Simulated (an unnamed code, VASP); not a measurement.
# One calculation of MgSe, two programs

```
Mg Se
1.0
     0.00000    2.90641    2.90641
     2.90641    0.00000    2.90641
     2.90641    2.90641    0.00000
Mg Se
1 1
Direct
  0.00000 0.00000 0.00000
  0.25000 0.25000 0.25000
```

Change from the starting cell: strained cell.

Alike in both runs: functional LDA; k mesh 6 × 6 × 6; occupations gaussian, width 0.02 eV; no spin polarisation.

The unnamed code relaxed the structure, and its values are those at the end. VASP's run is a single point on that final structure, the one shown.

|  | VASP | unnamed code |
| --- | --- | --- |
| version | VASP 6.6.1 | unnamed code |
| potentials or method | VASP PAW LDA potentials, release 64 (Mg, Se), cutoff 600 eV | scalar-relativistic, plane waves, PAW |
| valence electrons in the cell | 8 | 26 |

```csv
,VASP,unnamed code,unnamed code less VASP
gap on the k mesh at the Fermi level (eV),2.70,2.68,-0.019
least direct gap on the mesh (eV),2.70,2.68,-0.019
pressure (GPa),1.5,1.6,+0.15
```

The unnamed code warns that its potentials were made for another functional, while VASP's fit it. LDA's correlation is that of Perdew and Zunger in VASP and of Perdew and Wang (1992) in the unnamed code. VASP's potentials hold 8 valence electrons a cell and the unnamed code's 26, so a difference there can come from the potentials and not from the codes. The unnamed code's warnings: stress scf threshold loose.

Run times:

- unnamed code: 0.74 s of wall time on 4 threads of an Intel Xeon Platinum 8488C (Sapphire Rapids), started by `dft run input.yaml --threads 4 --pin off --max-ram 10240MiB --backend cpu --events-out ev --progress --plain --runs-dir out`.

Each time is that of a single run on a shared host, so it is rough. The unnamed code's time covers its whole relaxation. The unnamed code was a development build. These times show the scale of the cost.
